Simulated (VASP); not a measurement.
# BaF2 (Pnma) in VASP: a series of runs

Aim: see how the results for BaF2 move with the level of theory and the settings. Levels: PBE, r2SCAN, revPBE. Tasks: electric field gradients.

Program: VASP 6.6.1. These are calculated values, not measurements. Logs are shortened: lines on timing, memory, paths and dates and some standing lists are left out, and cuts for length are marked.

### 1 The cell of the first run

It takes space group Pnma (No. 62, orthorhombic). The conventional cell has a = 6.714 Å, b = 4.053 Å, c = 7.979 Å, α = 90.00°, β = 90.00°, γ = 90.00°. Ba (site symmetry m) has 9 F at 2.61 to 3.02 Å within 3.4 Å. F (site symmetry m) has 5 Ba at 2.73 to 3.02 Å and 10 F at 3.10 to 3.59 Å within 3.6 Å. Within 3.4 Å of F (site symmetry m) lie 4 Ba at 2.61 to 2.66 Å and 8 F at 3.00 to 3.27 Å.

### 2 Electric field gradients, PBE

Input file INCAR:

```
SYSTEM = BaF2
  PREC = Accurate
  ENCUT = 520
  EDIFF = 1E-8
  ISMEAR = -1
  SIGMA = 0.02
  LREAL = .FALSE.
  LASPH = .TRUE.
  NELM = 100
  ALGO = Normal
  ISIF = 2
  LWAVE = .FALSE.
  LCHARG = .FALSE.
  GGA = PE
  LEFG = .TRUE.
  NBANDS = 60
```

Input file KPOINTS:

```
regular mesh
0
G
  3 5 3
  0 0 0
```

Input file POSCAR:

```
BaF2
1.0
    6.7135266200      0.0000000000      0.0000000000
    0.0000000000      4.0526089100      0.0000000000
    0.0000000000      0.0000000000      7.9785111900
Ba F
4 8
Direct
    0.2491609600      0.7500000000      0.1167905900
    0.2508390400      0.2500000000      0.6167905900
    0.7508390400      0.2500000000      0.8832094100
    0.7491609600      0.7500000000      0.3832094100
    0.0304082600      0.2500000000      0.3295860700
    0.6423202700      0.2500000000      0.5693078000
    0.9695917400      0.7500000000      0.6704139300
    0.3576797300      0.7500000000      0.4306922000
    0.4695917400      0.7500000000      0.8295860700
    0.8576797300      0.7500000000      0.0693078000
    0.1423202700      0.2500000000      0.9306922000
    0.5304082600      0.2500000000      0.1704139300
```

Potentials or basis: VASP PAW PBE potentials, release 64 (Ba_sv, F).

Started as:

```
$ cat potpaw_PBE.64/Ba_sv/POTCAR potpaw_PBE.64/F/POTCAR > POTCAR
$ mpirun -np 1 vasp_std > vasp.out
```

OUTCAR:

```text
SYSTEM = BaF2
   PREC = Accurate
   ENCUT = 520
   EDIFF = 1E-8
   ISMEAR = -1
   LREAL = .FALSE.
   LASPH = .TRUE.
   NELM = 100
   ISIF = 2
   GGA = PE

 ion  position               nearest neighbor table
   1  0.249  0.750  0.117-   8 2.61  11 2.61  11 2.61  10 2.66   9 2.73  12 2.80  12 2.80   5 3.02
                             5 3.02   4 3.97   4 3.97   3 4.33   3 4.33   3 4.35   3 4.35   2 4.47
   2  0.251  0.250  0.617-  11 2.61   8 2.61   8 2.61   6 2.66   5 2.73   7 2.80   7 2.80   9 3.02
                             9 3.02   3 3.97   3 3.97   4 4.33   4 4.33   4 4.35   4 4.35   1 4.47
   3  0.751  0.250  0.883-   6 2.61  10 2.61  10 2.61  11 2.66  12 2.73   9 2.80   9 2.80   7 3.02
                             7 3.02   2 3.97   2 3.97   1 4.33   1 4.33   1 4.35   1 4.35   4 4.47
   4  0.749  0.750  0.383-  10 2.61   6 2.61   6 2.61   8 2.66   7 2.73   5 2.80   5 2.80  12 3.02
                            12 3.02   1 3.97   1 3.97   2 4.33   2 4.33   2 4.35   2 4.35   3 4.47
   5  0.030  0.250  0.330-   2 2.73   4 2.80   4 2.80   1 3.02   1 3.02
   6  0.642  0.250  0.569-   3 2.61   4 2.61   4 2.61   2 2.66
   7  0.970  0.750  0.670-   4 2.73   2 2.80   2 2.80   3 3.02   3 3.02
   8  0.358  0.750  0.431-   1 2.61   2 2.61   2 2.61   4 2.66
   9  0.470  0.750  0.830-   1 2.73   3 2.80   3 2.80   2 3.02   2 3.02
  10  0.858  0.750  0.069-   4 2.61   3 2.61   3 2.61   1 2.66
  11  0.142  0.250  0.931-   2 2.61   1 2.61   1 2.61   3 2.66
  12  0.530  0.250  0.170-   3 2.73   1 2.80   1 2.80   4 3.02   4 3.02

  LATTYP: Found a simple orthorhombic cell.
 ALAT       =     4.0526089100
 B/A-ratio  =     1.6565937570
 C/A-ratio  =     1.9687345528

  Lattice vectors:

 A1 = (   0.0000000000,  -4.0526089100,   0.0000000000)
 A2 = (   6.7135266200,   0.0000000000,   0.0000000000)
 A3 = (   0.0000000000,   0.0000000000,   7.9785111900)

Analysis of symmetry for initial positions (statically):
=====================================================================
 Subroutine PRICEL returns:
 Original cell was already a primitive cell.

 Routine SETGRP: Setting up the symmetry group for a
 simple orthorhombic supercell.

 Subroutine GETGRP returns: Found  8 space group operations
 (whereof  2 operations were pure point group operations)
 out of a pool of  8 trial point group operations.

The static configuration has the point symmetry S_2 .
 The point group associated with its full space group is D_2h.

Analysis of symmetry for dynamics (positions and initial velocities):
=====================================================================
 Subroutine PRICEL returns:
 Original cell was already a primitive cell.

 Routine SETGRP: Setting up the symmetry group for a
 simple orthorhombic supercell.

 Subroutine GETGRP returns: Found  8 space group operations
 (whereof  2 operations were pure point group operations)
 out of a pool of  8 trial point group operations.

The dynamic configuration has the point symmetry S_2 .
 The point group associated with its full space group is D_2h.

 Subroutine INISYM returns: Found  8 space group operations
 (whereof  2 operations are pure point group operations),
 and found     1 'primitive' translations

----------------------------------------------------------------------------------------

                                     Primitive cell

  volume of cell :     217.0737

  direct lattice vectors                    reciprocal lattice vectors
     6.713526620  0.000000000  0.000000000     0.148953010  0.000000000  0.000000000
     0.000000000  4.052608910  0.000000000     0.000000000  0.246754627  0.000000000
     0.000000000  0.000000000  7.978511190     0.000000000  0.000000000  0.125336667

  length of vectors
     6.713526620  4.052608910  7.978511190     0.148953010  0.246754627  0.125336667

  position of ions in fractional coordinates (direct lattice)
     0.249160960  0.750000000  0.116790590
     0.250839040  0.250000000  0.616790590
     0.750839040  0.250000000  0.883209410
     0.749160960  0.750000000  0.383209410
     0.030408260  0.250000000  0.329586070
     0.642320270  0.250000000  0.569307800
[... 106 lines left out ...]
   LHFCALC =     F    Hartree Fock is set to
   AEXX    =    0.0000 exact exchange contribution
   IVDW    =     0    specifies the selected vdW correction
   LEPSILON=     F    determine dielectric tensor
   LRPA    =     F    only Hartree local field effects (RPA)
 non-spin polarized calculation
  energy-cutoff  :      520.00
  volume of cell :      217.07
 maximum number of plane-waves:      5883
 NGX is ok and might be reduce to    50
   NGX = 25   NGY = 15   NGZ = 29

 number of electron      95.9999956 magnetization

 Free energy of the ion-electron system (eV)
  ---------------------------------------------------
  ext. energy  EPLUGINS =         0.00000000
  ---------------------------------------------------
  free energy    TOTEN  =       -67.96446364 eV

  energy without entropy =      -67.96446364  energy(sigma->0) =      -67.96446364

 E-fermi :  -0.8902     XC(G=0):  -9.3225

 val. band max:       -1.4159953275   @ k =   0.0000   0.0000   0.0000
 cond. band min:       5.6167931958   @ k =   0.0000   0.0000   0.0000
 fundamental gap:      7.0327885233
 Fermi energy:        -0.8901890102

 k-point     1 :       0.0000    0.0000    0.0000
  band No.  band energies     occupation
      1     -24.8554      2.00000
      2     -24.6118      2.00000
      3     -24.5909      2.00000
      4     -24.5846      2.00000
      5     -21.0464      2.00000
      6     -20.9384      2.00000
[... 745 lines left out ...]
     59       8.3346      0.00000
     60       8.5753      0.00000

------------------------ aborting loop because EDIFF is reached ----------------------------------------

  FORCE on cell =-STRESS in cart. coord.  units (eV):
  Direction    XX          YY          ZZ          XY          YZ          ZX
  --------------------------------------------------------------------------------------
  -------------------------------------------------------------------------------------
  Total        2.9583964      2.8506814      2.7492888     -0.0000000      0.0000000      0.0000000
  in kB       21.8353257     21.0403034     20.2919447     -0.0000000      0.0000000      0.0000000
  external PRESSURE =      21.0558579 kB  Pullay stress =       0.0000000 kB

 VOLUME and BASIS-vectors are now :
 -----------------------------------------------------------------------------
  energy-cutoff  :      520.00
  volume of cell :      217.07
      direct lattice vectors                 reciprocal lattice vectors
     6.713526620  0.000000000  0.000000000     0.148953010  0.000000000  0.000000000
     0.000000000  4.052608910  0.000000000     0.000000000  0.246754627  0.000000000
     0.000000000  0.000000000  7.978511190     0.000000000  0.000000000  0.125336667

 POSITION                                       TOTAL-FORCE (eV/Angst)
 -----------------------------------------------------------------------------------
      1.67275      3.03946      0.93182         0.004339      0.000000     -0.030125
      1.68401      1.01315      4.92107        -0.004339      0.000000     -0.030125
      5.04078      1.01315      7.04670        -0.004339      0.000000      0.030125
      5.02951      3.03946      3.05744         0.004339      0.000000      0.030125
      0.20415      1.01315      2.62961        -0.000884      0.000000      0.023744
      4.31223      1.01315      4.54223         0.009603     -0.000000     -0.000574
      6.50938      3.03946      5.34891         0.000884     -0.000000     -0.023744
      2.40129      3.03946      3.43628        -0.009603     -0.000000      0.000574
      3.15262      3.03946      6.61886         0.000884     -0.000000      0.023744
      5.75806      3.03946      0.55297        -0.009603      0.000000     -0.000574
      0.95547      1.01315      7.42554         0.009603     -0.000000      0.000574
      3.56091      1.01315      1.35965        -0.000884      0.000000     -0.023744
 -----------------------------------------------------------------------------------
    total drift:                                0.000000     -0.000000      0.000000

  FREE ENERGIE OF THE ION-ELECTRON SYSTEM (eV)
  ---------------------------------------------------
  free  energy   TOTEN  =       -67.9644636368 eV

  energy  without entropy=      -67.9644636368  energy(sigma->0) =      -67.96446364

 Electric field gradients (V/A^2)
---------------------------------------------------------------------
 ion       V_xx      V_yy      V_zz      V_xy      V_xz      V_yz
---------------------------------------------------------------------
   1      36.329     8.772   -45.101    -0.000   -60.449    -0.000
   2      36.329     8.772   -45.101     0.000    60.449    -0.000
   3      36.329     8.772   -45.101     0.000   -60.449     0.000
   4      36.329     8.772   -45.101     0.000    60.449    -0.000
   5      -1.221     6.102    -4.881     0.000    -7.771     0.000
   6       1.733    -7.573     5.839    -0.000    -6.891     0.000
   7      -1.221     6.102    -4.881    -0.000    -7.771     0.000
   8       1.733    -7.573     5.839    -0.000    -6.891     0.000
   9      -1.221     6.102    -4.881     0.000     7.771    -0.000
  10       1.733    -7.573     5.839     0.000     6.891     0.000
  11       1.733    -7.573     5.839    -0.000     6.891     0.000
  12      -1.221     6.102    -4.881    -0.000     7.771    -0.000
---------------------------------------------------------------------

 Electric field gradients after diagonalization (V/A^2)
 (convention: |V_zz| > |V_xx| > |V_yy|)
----------------------------------------------------------------------
 ion       V_xx      V_yy      V_zz     asymmetry (V_yy - V_xx)/ V_zz
----------------------------------------------------------------------
   1      68.496     8.772   -77.268       0.773
   2      68.496     8.772   -77.268       0.773
   3      68.496     8.772   -77.268       0.773
   4      68.496     8.772   -77.268       0.773
   5       6.102     4.933   -11.035       0.106
   6      -7.573    -3.404    10.977       0.380
   7       6.102     4.933   -11.035       0.106
   8      -7.573    -3.404    10.977       0.380
   9       6.102     4.933   -11.035       0.106
  10      -7.573    -3.404    10.977       0.380
  11      -7.573    -3.404    10.977       0.380
  12       6.102     4.933   -11.035       0.106
----------------------------------------------------------------------

           NMR quadrupolar parameters

 Cq : quadrupolar parameter    Cq=e*Q*V_zz/h
 eta: asymmetry parameters     (V_yy - V_xx)/ V_zz
 Q  : nuclear electric quadrupole moment in mb (millibarn)
----------------------------------------------------------------------
 ion       Cq(MHz)       eta       Q (mb)
----------------------------------------------------------------------
   1      -0.187       0.773       1.000
   2      -0.187       0.773       1.000
   3      -0.187       0.773       1.000
   4      -0.187       0.773       1.000
   5      -0.027       0.106       1.000
   6       0.027       0.380       1.000
   7      -0.027       0.106       1.000
   8       0.027       0.380       1.000
   9      -0.027       0.106       1.000
  10       0.027       0.380       1.000
  11       0.027       0.380       1.000
  12      -0.027       0.106       1.000
----------------------------------------------------------------------
```

It took 4.2 min on 1 thread of Intel Xeon Platinum 8375C at 2.90GHz (Ice Lake), shared host; peak memory 0.33 GiB.

What came out:

```
Free energy                             : -67.9645 eV
Pressure                                : 2.1 GPa
Largest force                           : 0.030 eV/Å
Band gap on the k mesh                  : 7.03 eV
Largest electric field gradient by atom : Ba -77.3; F -11.0, +11.0 (each value once) V/Å²
```

Forces in eV/Å, atoms in the order of the input:
```
Ba   0.004  0.000 -0.030
Ba  -0.004  0.000 -0.030
Ba  -0.004  0.000  0.030
Ba   0.004  0.000  0.030
F   -0.001  0.000  0.024
F    0.010  0.000 -0.001
F    0.001  0.000 -0.024
F   -0.010  0.000  0.001
F    0.001  0.000  0.024
F   -0.010  0.000 -0.001
F    0.010  0.000  0.001
F   -0.001  0.000 -0.024
```

Stress tensor (GPa, compression positive):
```
2.18 0.00 0.00
0.00 2.10 0.00
0.00 0.00 2.03
```

Electric field gradients, principal values (V/Å²):
```csv
atom,least,middle,greatest (by size)
1 Ba,8.772,68.496,-77.268
2 Ba,8.772,68.496,-77.268
3 Ba,8.772,68.496,-77.268
4 Ba,8.772,68.496,-77.268
5 F,4.933,6.102,-11.035
6 F,-3.404,-7.573,10.977
7 F,4.933,6.102,-11.035
8 F,-3.404,-7.573,10.977
9 F,4.933,6.102,-11.035
10 F,-3.404,-7.573,10.977
11 F,-3.404,-7.573,10.977
12 F,4.933,6.102,-11.035
```

Caveat: without QUAD_EFG the Cq values of the log hold for a quadrupole moment of 1 mb, not for the nuclei; spin-orbit coupling is left out, which moves the levels of the heavy elements. A k mesh can miss the band edges.

[end of part 1 of 3]
